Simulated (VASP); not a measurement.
# PtSe2 (r.ap) in VASP: single point with PBE

Aim: the single point of PtSe2 (r.ap) with PBE.

Everything below comes from runs of VASP 6.6.1. Logs are shortened: lines on timing, memory, paths and dates and some standing lists are left out, and cuts for length are marked.

## Step 1: The cell of the first run

The cell holds a slab with vacuum, 3 atoms: a = 3.622 Å, b = 3.622 Å, c = 22.220 Å, α = 90.00°, β = 90.00°, γ = 120.00°.

## Step 2: Single point, PBE

INCAR reads:

```
ALGO = Normal
DIPOL = 0.5 0.5 0.396
EDIFF = 1E-6
ENCUT = 400
GGA = PE
GGA_COMPAT = F
IDIPOL = 3
ISIF = 2
ISMEAR = 0
LASPH = T
LCHARG = T
LDIPOL = T
LELF = T
LREAL = F
LVACPOTAV = T
LVHAR = T
LWAVE = F
NBANDS = 18
NELM = 120
NELMDL = -8
PREC = Accurate
SIGMA = 0.04
```

KPOINTS reads:

```
k-points
0
Gamma
  12 12 1
```

POSCAR reads:

```
PtSe2
1.0
    3.6216357247      0.0000000000      0.0000000000
   -1.8108178623      3.1364285408      0.0000000000
    0.0000000000      0.0000000000     22.2200000000
Se Pt
2 1
Direct
    0.3333333333      0.6666666667      0.3346124267
    0.6666666667      0.3333333333      0.4570701292
    0.0000000000      0.0000000000      0.3959262434
```

Potentials or basis: VASP PAW PBE potentials, release 64 (Se, Pt).

The run is started by

```console
$ cat potpaw_PBE.64/Se/POTCAR potpaw_PBE.64/Pt/POTCAR > POTCAR
$ mpirun -np 1 vasp_std > vasp.out
```

OUTCAR:

```text
EDIFF = 1E-6
   ENCUT = 400
   GGA = PE
   ISIF = 2
   ISMEAR = 0
   LASPH = T
   LREAL = F
   NELM = 120
   NELMDL = -8
   PREC = Accurate

 ion  position               nearest neighbor table
   1  0.333  0.667  0.335-   3 2.50   3 2.50   3 2.50
   2  0.667  0.333  0.457-   3 2.49   3 2.49   3 2.49
   3  0.000  0.000  0.396-   2 2.49   2 2.49   2 2.49   1 2.50   1 2.50   1 2.50

  LATTYP: Found a hexagonal cell.
 ALAT       =     3.6216357247
 C/A-ratio  =     6.1353492425

  Lattice vectors:

 A1 = (   3.6216357247,   0.0000000000,   0.0000000000)
 A2 = (  -1.8108178623,   3.1364285408,   0.0000000000)
 A3 = (   0.0000000000,   0.0000000000,  22.2200000000)

Analysis of symmetry for initial positions (statically):
=====================================================================
 Subroutine PRICEL returns:
 Original cell was already a primitive cell.

 Routine SETGRP: Setting up the symmetry group for a
 hexagonal supercell.

 Subroutine GETGRP returns: Found  6 space group operations
 (whereof  6 operations were pure point group operations)
 out of a pool of 24 trial point group operations.

The static configuration has the point symmetry C_3v.

Analysis of symmetry for dynamics (positions and initial velocities):
=====================================================================
 Subroutine PRICEL returns:
 Original cell was already a primitive cell.

 Routine SETGRP: Setting up the symmetry group for a
 hexagonal supercell.

 Subroutine GETGRP returns: Found  6 space group operations
 (whereof  6 operations were pure point group operations)
 out of a pool of 24 trial point group operations.

The dynamic configuration has the point symmetry C_3v.

 Subroutine INISYM returns: Found  6 space group operations
 (whereof  6 operations are pure point group operations),
 and found     1 'primitive' translations

----------------------------------------------------------------------------------------

                                     Primitive cell

  volume of cell :     252.3970

  direct lattice vectors                    reciprocal lattice vectors
     3.621635725  0.000000000  0.000000000     0.276118328  0.159416991  0.000000000
    -1.810817862  3.136428541  0.000000000     0.000000000  0.318833982  0.000000000
     0.000000000  0.000000000 22.220000000     0.000000000  0.000000000  0.045004500

  length of vectors
     3.621635725  3.621635725 22.220000000     0.318833982  0.318833982  0.045004500

  position of ions in fractional coordinates (direct lattice)
     0.333333333  0.666666667  0.334612427
     0.666666667  0.333333333  0.457070129
     0.000000000  0.000000000  0.395926243

  ion indices of the primitive-cell ions
   primitive index   ion index
                 1           1
                 2           2
                 3           3

----------------------------------------------------------------------------------------

 KPOINTS: k-points

Automatic generation of k-mesh.
 Grid dimensions read from file:
 generate k-points for:   12   12    1

 Generating k-lattice:

  Cartesian coordinates                     Fractional coordinates (reciprocal lattice)
     0.023009861  0.013284749  0.000000000     0.083333333  0.000000000  0.000000000
     0.000000000  0.026569498  0.000000000     0.000000000  0.083333333  0.000000000
     0.000000000  0.000000000  0.045004500     0.000000000  0.000000000  1.000000000

  Length of vectors
     0.026569498  0.026569498  0.045004500

  Shift w.r.t. Gamma in fractional coordinates (k-lattice)
     0.000000000  0.000000000  0.000000000

 Subroutine IBZKPT returns following result:
 ===========================================

 Found     19 irreducible k-points:

 Following reciprocal coordinates:
            Coordinates               Weight
  0.000000  0.000000  0.000000      1.000000
  0.083333 -0.000000  0.000000      6.000000
  0.166667 -0.000000  0.000000      6.000000
  0.250000 -0.000000  0.000000      6.000000
  0.333333 -0.000000  0.000000      6.000000
  0.416667 -0.000000  0.000000      6.000000
[... 11 lines left out ...]
  0.333333  0.250000  0.000000     12.000000
  0.333333  0.333333  0.000000      2.000000
   k-points           NKPTS =     19   k-points in BZ     NKDIM =     19   number of bands    NBANDS=     18
   number of dos      NEDOS =    301   number of ions     NIONS =      3
   total plane-waves  NPLWV =  86400
   dimension x,y,z NGX =    24 NGY =   24 NGZ =  150
   dimension x,y,z NGXF=    48 NGYF=   48 NGZF=  300
   ions per type =               2   1
   NGX,Y,Z   is equivalent  to a cutoff of  11.02, 11.02, 11.22 a.u.
   NGXF,Y,Z  is equivalent  to a cutoff of  22.03, 22.03, 22.45 a.u.
 SYSTEM =  unknown system
   PREC   = accura    normal or accurate (medium, high low for compatibility)
   ISTART =      0    job   : 0-new  1-cont  2-samecut
   ICHARG =      2    charge: 1-file 2-atom 10-const
   ISPIN  =      1    spin polarized calculation?
   LNONCOLLINEAR =      F non collinear calculations
   LSORBIT =      F    spin-orbit coupling
   LASPH  =      T    aspherical Exc in radial PAW
   ENCUT  =  400.0 eV  29.40 Ry    5.42 a.u.   5.91  5.91 36.24*2*pi/ulx,y,z
   NELM   =    120;   NELMIN=  2; NELMDL= -8     # of ELM steps
   EDIFF  = 0.1E-05   stopping-criterion for ELM
   LREAL  =      F    real-space projection
   EDIFFG = 0.1E-04   stopping-criterion for IOM
   NSW    =      0    number of steps for IOM
   IBRION =     -1    ionic relax: 0-MD 1-quasi-New 2-CG
   NFREE  =      0    steps in history (QN), initial steepest desc. (CG)
   ISIF   =      2    stress and relaxation
   ISYM   =      2    0-nonsym 1-usesym 2-fastsym
   POTIM  = 0.5000    time-step for ionic-motion
   TEBEG  =    0.0;   TEEND  =   0.0 temperature during run
   PSTRESS=    0.0 pullay stress
   NELECT =      22.0000    total number of electrons
   NUPDOWN=      -1.0000    fix difference up-down
   EMIN   =  10.00;   EMAX   =-10.00  energy-range for DOS
   EFERMI =   0.00;   METHOD = LEGACY
   ISMEAR =     0;   SIGMA  =   0.04  broadening in eV -4-tet -1-fermi 0-gaus
   EFERMI_NEDOS =   21; number of points for ismear=-14 and -15
   IALGO  =     38    algorithm
   IMIX   =      4    mixing-type and parameters
     AMIX     =   0.40;   BMIX     =  1.00
     AMIX_MAG =   1.60;   BMIX_MAG =  1.00
  volume/ion in A,a.u.               =      84.13       567.75
  Fermi-wavevector in a.u.,A,eV,Ry     =   0.725862  1.371681  7.168587  0.526876
  Thomas-Fermi vector in A             =   1.816691
   LORBIT       =      0    0 simple, 1 ext, 2 COOP (PROOUT), +10 PAW based schemes
   GGA     = PE    functional components
   LHFCALC =     F    Hartree Fock is set to
   AEXX    =    0.0000 exact exchange contribution
   IVDW    =     0    specifies the selected vdW correction
   LEPSILON=     F    determine dielectric tensor
   LRPA    =     F    only Hartree local field effects (RPA)
 non-spin polarized calculation
 Gauss-broadening in eV      SIGMA  =   0.04
  energy-cutoff  :      400.00
  volume of cell :      252.40
 maximum number of plane-waves:      4626
 NGX is ok and might be reduce to    24
   NGX = 11   NGY = 11   NGZ = 73

 dipolmoment           0.000000      0.000000      0.000010 electrons x Angstroem

 number of electron      22.0000003 magnetization

 dipolmoment           0.000000      0.000000     -0.000029 electrons x Angstroem

 Free energy of the ion-electron system (eV)
  ---------------------------------------------------
  ext. energy  EPLUGINS =         0.00000000
  ---------------------------------------------------
  free energy    TOTEN  =       -14.20950860 eV

  energy without entropy =      -14.20950860  energy(sigma->0) =      -14.20950860

 E-fermi :  -2.5914     XC(G=0):  -3.1326

 val. band max:       -2.7934467660   @ k =   0.0833  -0.0000   0.0000
 cond. band min:      -1.5156929990   @ k =   0.2500   0.2500   0.0000
 fundamental gap:      1.2777537670
 Fermi energy:        -2.5914268141

 k-point     1 :       0.0000    0.0000    0.0000
  band No.  band energies     occupation
      1     -17.1680      2.00000
      2     -15.4209      2.00000
      3      -8.3774      2.00000
      4      -8.0864      2.00000
      5      -8.0864      2.00000
      6      -5.9235      2.00000
[... 10 lines left out ...]
     17       2.7653      0.00000
     18       3.6267      0.00000

 k-point     2 :       0.0833   -0.0000    0.0000
  band No.  band energies     occupation
      1     -17.0867      2.00000
      2     -15.4181      2.00000
      3      -8.2941      2.00000
      4      -8.1188      2.00000
      5      -8.0415      2.00000
      6      -6.0326      2.00000
[... 10 lines left out ...]
     17       3.2546      0.00000
     18       3.8096      0.00000

 k-point     3 :       0.1667   -0.0000    0.0000
  band No.  band energies     occupation
      1     -16.8525      2.00000
      2     -15.4114      2.00000
      3      -8.1987      2.00000
      4      -8.0313      2.00000
      5      -7.9265      2.00000
      6      -6.4371      2.00000
[... 10 lines left out ...]
     17       3.6507      0.00000
     18       4.0111      0.00000

 k-point     4 :       0.2500   -0.0000    0.0000
  band No.  band energies     occupation
      1     -16.4993      2.00000
      2     -15.4041      2.00000
      3      -8.2350      2.00000
      4      -7.8023      2.00000
      5      -7.7133      2.00000
      6      -7.0896      2.00000
[... 10 lines left out ...]
     17       3.8304      0.00000
     18       4.5064      0.00000

 k-point     5 :       0.3333   -0.0000    0.0000
  band No.  band energies     occupation
      1     -16.0957      2.00000
      2     -15.3961      2.00000
      3      -8.5029      2.00000
      4      -7.7398      2.00000
      5      -7.7289      2.00000
      6      -7.0621      2.00000
[... 10 lines left out ...]
     17       4.2277      0.00000
     18       4.6477      0.00000

 k-point     6 :       0.4167   -0.0000    0.0000
  band No.  band energies     occupation
      1     -15.7636      2.00000
      2     -15.3785      2.00000
      3      -9.0569      2.00000
      4      -7.7390      2.00000
      5      -7.4882      2.00000
      6      -6.8231      2.00000
[... 10 lines left out ...]
     17       4.6825      0.00000
     18       5.5131      0.00000

 k-point     7 :       0.5000   -0.0000    0.0000
  band No.  band energies     occupation
      1     -15.6421      2.00000
      2     -15.3577      2.00000
      3      -9.2970      2.00000
      4      -7.7470      2.00000
      5      -7.1646      2.00000
      6      -6.9534      2.00000
[... 10 lines left out ...]
     17       5.3123      0.00000
     18       5.8580      0.00000

 k-point     8 :       0.0833    0.0833    0.0000
  band No.  band energies     occupation
      1     -16.9288      2.00000
      2     -15.4134      2.00000
      3      -8.1606      2.00000
      4      -8.1359      2.00000
      5      -7.9616      2.00000
      6      -6.1923      2.00000
[... 10 lines left out ...]
     17       3.8340      0.00000
     18       4.0780      0.00000
[... 124 lines left out ...]
     17       4.8931      0.00000
     18       5.1331      0.00000

 k-point    15 :       0.3333    0.1667    0.0000
  band No.  band energies     occupation
      1     -15.6344      2.00000
      2     -15.3839      2.00000
      3      -8.8063      2.00000
      4      -7.9528      2.00000
      5      -7.2951      2.00000
      6      -6.7228      2.00000
[... 10 lines left out ...]
     17       5.3161      0.00000
     18       5.7738      0.00000

 k-point    16 :       0.4167    0.1667    0.0000
  band No.  band energies     occupation
      1     -15.5287      2.00000
      2     -15.3635      2.00000
      3      -8.9978      2.00000
      4      -7.9534      2.00000
      5      -7.1714      2.00000
      6      -6.6793      2.00000
[... 10 lines left out ...]
     17       5.4762      0.00000
     18       5.7282      0.00000

 k-point    17 :       0.2500    0.2500    0.0000
  band No.  band energies     occupation
      1     -15.6315      2.00000
      2     -15.3928      2.00000
      3      -8.5429      2.00000
      4      -7.9762      2.00000
      5      -7.4413      2.00000
      6      -6.8514      2.00000
[... 10 lines left out ...]
     17       5.6888      0.00000
     18       5.7940      0.00000

 k-point    18 :       0.3333    0.2500    0.0000
  band No.  band energies     occupation
      1     -15.4502      2.00000
      2     -15.3790      2.00000
      3      -8.6448      2.00000
      4      -8.0190      2.00000
      5      -7.5906      2.00000
      6      -6.6740      2.00000
[... 10 lines left out ...]
     17       5.8585      0.00000
     18       6.3597      0.00000

 k-point    19 :       0.3333    0.3333    0.0000
  band No.  band energies     occupation
      1     -15.3837      2.00000
      2     -15.3740      2.00000
      3      -8.3527      2.00000
      4      -8.0488      2.00000
      5      -8.0423      2.00000
      6      -6.5428      2.00000
[... 10 lines left out ...]
     17       5.9170      0.00000
     18       6.4267      0.00000

------------------------ aborting loop because EDIFF is reached ----------------------------------------

  FORCE on cell =-STRESS in cart. coord.  units (eV):
  Direction    XX          YY          ZZ          XY          YZ          ZX
  --------------------------------------------------------------------------------------
  -------------------------------------------------------------------------------------
  Total        2.8811480      2.8811480      0.6444559      0.0000000      0.0000000      0.0000000
  in kB       18.2890831     18.2890831      4.0909064      0.0000000      0.0000000      0.0000000
  external PRESSURE =      13.5563576 kB  Pullay stress =       0.0000000 kB

 VOLUME and BASIS-vectors are now :
 -----------------------------------------------------------------------------
  energy-cutoff  :      400.00
  volume of cell :      252.40
      direct lattice vectors                 reciprocal lattice vectors
     3.621635725  0.000000000  0.000000000     0.276118328  0.159416991  0.000000000
    -1.810817862  3.136428541  0.000000000     0.000000000  0.318833982  0.000000000
     0.000000000  0.000000000 22.220000000     0.000000000  0.000000000  0.045004500

 POSITION                                       TOTAL-FORCE (eV/Angst)
 -----------------------------------------------------------------------------------
     -0.00000      2.09095      7.43509         0.000000     -0.000000     -0.231030
      1.81082      1.04548     10.15610        -0.000000      0.000000      0.263117
      0.00000      0.00000      8.79748         0.000000      0.000000     -0.032086
 -----------------------------------------------------------------------------------
    total drift:                                0.000000     -0.000000      0.000218

  FREE ENERGIE OF THE ION-ELECTRON SYSTEM (eV)
  ---------------------------------------------------
  free  energy   TOTEN  =       -14.2095086040 eV

  energy  without entropy=      -14.2095086040  energy(sigma->0) =      -14.20950860

 vacuum level on the upper side and lower side of the slab         2.671         2.672
```

Run time: 90 s. Hardware: 1 thread of Intel Xeon Platinum 8488C (Sapphire Rapids), shared host; peak memory 0.28 GiB.

What came out:

- Free energy: -14.2095 eV
- Largest force: 0.263 eV/Å
- Band gap on the k mesh: 1.28 eV, indirect (least direct gap 1.60 eV)

Forces on the atoms (eV/Å):
```
Se   0.000  0.000 -0.231
Se   0.000  0.000  0.263
Pt   0.000  0.000 -0.032
```

Levels at points of the mesh, in eV from the valence-band top:
```csv
k point,band 9,band 10,band 11,band 12,band 13,band 14
"(0.00, 0.00, 0.00)",-1.00,-0.01,-0.01,2.95,2.95,4.42
"(0.50, 0.00, 0.00)",-2.06,-1.82,-1.78,2.40,2.63,4.52
```

Caveat: spin-orbit coupling is left out, which moves the levels of the heavy elements.
